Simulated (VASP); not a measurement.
# Tc (P6_3/mmc) in VASP: single point with revPBE

Aim: the single point of Tc with revPBE.

Program: VASP 6.6.1. These are calculated values, not measurements. Logs are shortened: lines on timing, memory, paths and dates and some standing lists are left out, and cuts for length are marked.

## Step 1: The cell of the first run

Symmetry: P6_3/mmc, No. 194, hexagonal system. Conventional cell: a = 2.740 Å, b = 2.740 Å, c = 4.398 Å, α = 90.00°, β = 90.00°, γ = 120.00°. Tc (site symmetry -6m2) has 12 Tc at 2.71 to 2.74 Å within 3.6 Å.

## Step 2: Single point, revPBE

Input file POSCAR:

```
Tc
1.0
    2.7400000000      0.0000000000      0.0000000000
   -1.3700000000      2.3729096064      0.0000000000
    0.0000000000      0.0000000000      4.3980000000
Tc
2
Direct
    0.6666666667      0.3333333333      0.7500000000
    0.3333333333      0.6666666667      0.2500000000
```

Input file INCAR.step1:

```
GGA      = RE             # functional
ISMEAR   = 1              # smearing method
SIGMA    = 0.1            # smearing width, eV
LWAVE    = F              # write WAVECAR
LCHARG   = T              # write CHGCAR
NBANDS   = 29             # bands
PREC     = Accurate       # precision mode
LASPH    = T              # aspherical terms in the spheres
LREAL    = F              # projectors in reciprocal space
ALGO     = Normal         # electronic algorithm
EDIFF    = 1E-6           # SCF threshold, eV
NELM     = 120            # most SCF steps
GGA_COMPAT= F            
ENCUT    = 520            # plane-wave cutoff, eV
LMAXMIX  = 4              # l up to which the mixer works
```

Input file KPOINTS.step1:

```
k-points
0
Gamma
  13 13 7
```

Input file INCAR.step2:

```
GGA      = RE             # functional
ISMEAR   = -5             # smearing method
LWAVE    = F              # write WAVECAR
LCHARG   = F              # write CHGCAR
NBANDS   = 29             # bands
PREC     = Accurate       # precision mode
LASPH    = T              # aspherical terms in the spheres
LREAL    = F              # projectors in reciprocal space
ALGO     = Normal         # electronic algorithm
EDIFF    = 1E-6           # SCF threshold, eV
NELM     = 120            # most SCF steps
GGA_COMPAT= F            
ENCUT    = 520            # plane-wave cutoff, eV
LMAXMIX  = 4              # l up to which the mixer works
NEDOS    = 4001           # points of the DOS
LORBIT   = 11             # projections on sites
EMIN     = -4.3007      
EMAX     = 20.6993      
ICHARG   = 11             # starting density
```

Input file KPOINTS.step2:

```
Automatic mesh
0
Gamma
  34 34 18
  0 0 0
```

Potentials or basis: VASP PAW PBE potentials, release 64 (Tc_pv).

Command:

```console
$ cat potpaw_PBE.64/Tc_pv/POTCAR > POTCAR
$ cp INCAR.step1 INCAR
$ cp KPOINTS.step1 KPOINTS
$ mpirun -np 1 vasp_std > vasp.out
$ cp INCAR.step2 INCAR
$ cp KPOINTS.step2 KPOINTS
$ mpirun -np 1 vasp_std > vasp.out
```

OUTCAR:

```text
GGA = RE
   ISMEAR = -5
   PREC = Accurate
   LASPH = T
   LREAL = F
   EDIFF = 1E-6
   NELM = 120
   ENCUT = 520
   LORBIT = 11
   EMIN = -4.3007
   ICHARG = 11

 ion  position               nearest neighbor table
   1  0.667  0.333  0.750-   2 2.71   2 2.71   2 2.71   2 2.71   2 2.71   2 2.71
   2  0.333  0.667  0.250-   1 2.71   1 2.71   1 2.71   1 2.71   1 2.71   1 2.71

  LATTYP: Found a hexagonal cell.
 ALAT       =     2.7400000000
 C/A-ratio  =     1.6051094891

  Lattice vectors:

 A1 = (   2.7400000000,   0.0000000000,   0.0000000000)
 A2 = (  -1.3700000000,   2.3729096064,   0.0000000000)
 A3 = (   0.0000000000,   0.0000000000,   4.3980000000)

Analysis of symmetry for initial positions (statically):
=====================================================================
 Subroutine PRICEL returns:
 Original cell was already a primitive cell.

 Routine SETGRP: Setting up the symmetry group for a
 hexagonal supercell.

 Subroutine GETGRP returns: Found 24 space group operations
 (whereof 12 operations were pure point group operations)
 out of a pool of 24 trial point group operations.

The static configuration has the point symmetry D_3d.
 The point group associated with its full space group is D_6h.

Analysis of symmetry for dynamics (positions and initial velocities):
=====================================================================
 Subroutine PRICEL returns:
 Original cell was already a primitive cell.

 Routine SETGRP: Setting up the symmetry group for a
 hexagonal supercell.

 Subroutine GETGRP returns: Found 24 space group operations
 (whereof 12 operations were pure point group operations)
 out of a pool of 24 trial point group operations.

The dynamic configuration has the point symmetry D_3d.
 The point group associated with its full space group is D_6h.

 Subroutine INISYM returns: Found 24 space group operations
 (whereof 12 operations are pure point group operations),
 and found     1 'primitive' translations

----------------------------------------------------------------------------------------

                                     Primitive cell

  volume of cell :      28.5948

  direct lattice vectors                    reciprocal lattice vectors
     2.740000000  0.000000000  0.000000000     0.364963504  0.210711777  0.000000000
    -1.370000000  2.372909606  0.000000000     0.000000000  0.421423554  0.000000000
     0.000000000  0.000000000  4.398000000     0.000000000  0.000000000  0.227376080

  length of vectors
     2.740000000  2.740000000  4.398000000     0.421423554  0.421423554  0.227376080

  position of ions in fractional coordinates (direct lattice)
     0.666666667  0.333333333  0.750000000
     0.333333333  0.666666667  0.250000000

  ion indices of the primitive-cell ions
   primitive index   ion index
                 1           1
                 2           2

----------------------------------------------------------------------------------------

 KPOINTS: Automatic mesh

Automatic generation of k-mesh.
 Grid dimensions read from file:
 generate k-points for:   34   34   18

 Generating k-lattice:

  Cartesian coordinates                     Fractional coordinates (reciprocal lattice)
     0.010734221  0.006197405  0.000000000     0.029411765  0.000000000  0.000000000
     0.000000000  0.012394810  0.000000000     0.000000000  0.029411765  0.000000000
     0.000000000  0.000000000  0.012632004     0.000000000  0.000000000  0.055555556

  Length of vectors
     0.012394810  0.012394810  0.012632004

  Shift w.r.t. Gamma in fractional coordinates (k-lattice)
     0.000000000  0.000000000  0.000000000

 TETIRR: Found  21114 inequivalent tetrahedra from   124848

 Subroutine IBZKPT returns following result:
 ===========================================

 Found   1140 irreducible k-points:

 Following reciprocal coordinates:
            Coordinates               Weight
  0.000000  0.000000  0.000000      1.000000
  0.029412 -0.000000  0.000000      6.000000
  0.058824 -0.000000  0.000000      6.000000
  0.088235  0.000000  0.000000      6.000000
  0.117647  0.000000  0.000000      6.000000
  0.147059 -0.000000  0.000000      6.000000
[... 16 lines left out ...]
  0.147059  0.029412  0.000000     12.000000
  0.176471  0.029412  0.000000     12.000000
 [... further k-points ...]
   k-points           NKPTS =   1140   k-points in BZ     NKDIM =   1140   number of bands    NBANDS=     29
   number of dos      NEDOS =   4001   number of ions     NIONS =      2
   total plane-waves  NPLWV =  14400
   dimension x,y,z NGX =    20 NGY =   20 NGZ =   36
   dimension x,y,z NGXF=    40 NGYF=   40 NGZF=   72
   ions per type =               2
   NGX,Y,Z   is equivalent  to a cutoff of  12.13, 12.13, 13.61 a.u.
   NGXF,Y,Z  is equivalent  to a cutoff of  24.27, 24.27, 27.22 a.u.
 SYSTEM =  unknown system
   PREC   = accura    normal or accurate (medium, high low for compatibility)
   ISTART =      0    job   : 0-new  1-cont  2-samecut
   ICHARG =     11    charge: 1-file 2-atom 10-const
   ISPIN  =      1    spin polarized calculation?
   LNONCOLLINEAR =      F non collinear calculations
   LSORBIT =      F    spin-orbit coupling
   LASPH  =      T    aspherical Exc in radial PAW
   ENCUT  =  520.0 eV  38.22 Ry    6.18 a.u.   5.09  5.09  8.18*2*pi/ulx,y,z
   NELM   =    120;   NELMIN=  2; NELMDL=  0     # of ELM steps
   EDIFF  = 0.1E-05   stopping-criterion for ELM
   LREAL  =      F    real-space projection
   EDIFFG = 0.1E-04   stopping-criterion for IOM
   NSW    =      0    number of steps for IOM
   IBRION =     -1    ionic relax: 0-MD 1-quasi-New 2-CG
   NFREE  =      0    steps in history (QN), initial steepest desc. (CG)
   ISIF   =      2    stress and relaxation
   ISYM   =      2    0-nonsym 1-usesym 2-fastsym
   POTIM  = 0.5000    time-step for ionic-motion
   TEBEG  =    0.0;   TEEND  =   0.0 temperature during run

   SCALEE = 1.0000    scale energy and forces
   PSTRESS=    0.0 pullay stress
   NELECT =      26.0000    total number of electrons
   NUPDOWN=      -1.0000    fix difference up-down
   EMIN   =  -4.30;   EMAX   = 20.70  energy-range for DOS
   EFERMI =   0.00;   METHOD = LEGACY
   ISMEAR =    -5;   SIGMA  =   0.20  broadening in eV -4-tet -1-fermi 0-gaus
   EFERMI_NEDOS =   21; number of points for ismear=-14 and -15
   IALGO  =     38    algorithm
   IMIX   =      4    mixing-type and parameters
     AMIX     =   0.40;   BMIX     =  1.00
     AMIX_MAG =   1.60;   BMIX_MAG =  1.00
  volume/ion in A,a.u.               =      14.30        96.48
  Fermi-wavevector in a.u.,A,eV,Ry     =   1.586002  2.997108 34.224109  2.515401
  Thomas-Fermi vector in A             =   2.685380
   LORBIT       =     11    0 simple, 1 ext, 2 COOP (PROOUT), +10 PAW based schemes
   GGA     = RE    functional components
   LHFCALC =     F    Hartree Fock is set to
   AEXX    =    0.0000 exact exchange contribution
   IVDW    =     0    specifies the selected vdW correction
   LEPSILON=     F    determine dielectric tensor
   LRPA    =     F    only Hartree local field effects (RPA)

   CSHIFT  =0.1000    complex shift for real part using Kramers Kronig

   OMEGAMAX=  -1.0    maximum frequency
 non-spin polarized calculation
 Fermi weights with tetrahedron method with Bloechl corrections
  energy-cutoff  :      520.00
  volume of cell :       28.59
 maximum number of plane-waves:       788

 number of electron      25.9999998 magnetization

 Free energy of the ion-electron system (eV)
  ---------------------------------------------------
  ext. energy  EPLUGINS =         0.00000000
  ---------------------------------------------------
  free energy    TOTEN  =       -19.71905168 eV

  energy without entropy =      -19.71905168  energy(sigma->0) =      -19.71905168

 E-fermi :  12.6976     XC(G=0): -13.7598

 val. band max:       12.7709372641   @ k =   0.4706   0.0294   0.5000
 cond. band min:      12.6489076992   @ k =   0.2941   0.1471   0.5000
 fundamental gap:     -0.1220295649
 Fermi energy:        12.6975537791

 k-point     1 :       0.0000    0.0000    0.0000
  band No.  band energies     occupation
      1     -26.7582      2.00000
      2     -25.6414      2.00000
      3     -25.6414      2.00000
      4     -25.4559      2.00000
      5     -25.4559      2.00000
      6     -25.4286      2.00000
[... 17 lines left out ...]
     24      35.0704      0.00000
     25      35.5110      0.00000

 k-point     2 :       0.0294   -0.0000    0.0000
  band No.  band energies     occupation
      1     -26.7547      2.00000
      2     -25.6495      2.00000
      3     -25.6441      2.00000
      4     -25.4643      2.00000
      5     -25.4570      2.00000
      6     -25.4302      2.00000
[... 17 lines left out ...]
     24      35.1089      0.00000
     25      35.3027      0.00000

 k-point     3 :       0.0588   -0.0000    0.0000
  band No.  band energies     occupation
      1     -26.7441      2.00000
      2     -25.6736      2.00000
      3     -25.6519      2.00000
      4     -25.4893      2.00000
      5     -25.4603      2.00000
      6     -25.4346      2.00000
[... 552 lines left out ...]
 k-point    23 :       0.1471    0.0294    0.0000
  band No.  band energies     occupation
      1     -26.6529      2.00000
      2     -25.8689      2.00000
      3     -25.7315      2.00000
      4     -25.6750      2.00000
      5     -25.4920      2.00000
      6     -25.4749      2.00000
[... 17 lines left out ...]
     24      32.4330      0.00000
     25      32.7852      0.00000

 k-point    24 :       0.1765    0.0294    0.0000
  band No.  band energies     occupation
      1     -26.6146      2.00000
      2     -25.9467      2.00000
      3     -25.7845      2.00000
      4     -25.7234      2.00000
      5     -25.5046      2.00000
      6     -25.4930      2.00000
[... 17 lines left out ...]
     24      31.8523      0.00000
     25      33.0214      0.00000

 [... further k-points ...]

 [bands above 25 left out]

------------------------ aborting loop because EDIFF is reached ----------------------------------------

  FORCE on cell =-STRESS in cart. coord.  units (eV):
  Direction    XX          YY          ZZ          XY          YZ          ZX
  --------------------------------------------------------------------------------------
  -------------------------------------------------------------------------------------
  Total        1.1042003      1.1042003      0.6212730      0.0000000      0.0000000      0.0000000
  in kB       61.8687668     61.8687668     34.8101658      0.0000000      0.0000000      0.0000000
  external PRESSURE =      52.8492332 kB  Pullay stress =       0.0000000 kB

 VOLUME and BASIS-vectors are now :
 -----------------------------------------------------------------------------
  energy-cutoff  :      520.00
  volume of cell :       28.59
      direct lattice vectors                 reciprocal lattice vectors
     2.740000000  0.000000000  0.000000000     0.364963504  0.210711777  0.000000000
    -1.370000000  2.372909606  0.000000000     0.000000000  0.421423554  0.000000000
     0.000000000  0.000000000  4.398000000     0.000000000  0.000000000  0.227376080

 POSITION                                       TOTAL-FORCE (eV/Angst)
 -----------------------------------------------------------------------------------
      1.37000      0.79097      3.29850        -0.000000      0.000000      0.000000
     -0.00000      1.58194      1.09950         0.000000     -0.000000      0.000000
 -----------------------------------------------------------------------------------
    total drift:                               -0.000000      0.000000     -0.000000

  FREE ENERGIE OF THE ION-ELECTRON SYSTEM (eV)
  ---------------------------------------------------
  free  energy   TOTEN  =       -19.7190516781 eV

  energy  without entropy=      -19.7190516781  energy(sigma->0) =      -19.71905168

 total charge

# of ion       s       p       d       tot
------------------------------------------
    1        0.479   6.489   5.124  12.092
    2        0.479   6.489   5.124  12.092
--------------------------------------------------
tot          0.959  12.979  10.247  24.185
```

Run time: 8.6 min. Hardware: 1 thread of Intel Xeon Platinum 8375C at 2.90GHz (Ice Lake), shared host; peak memory 0.8 GiB.

Results:

* Valence electrons inside the program's atomic spheres: Tc 12.09
* Density of states at the Fermi level: 0.94 states/eV/atom

Caveat: the PAW data sets were made with another functional, which shifts forces and pressure a little; tetrahedron occupations give inexact forces and stress in metals.
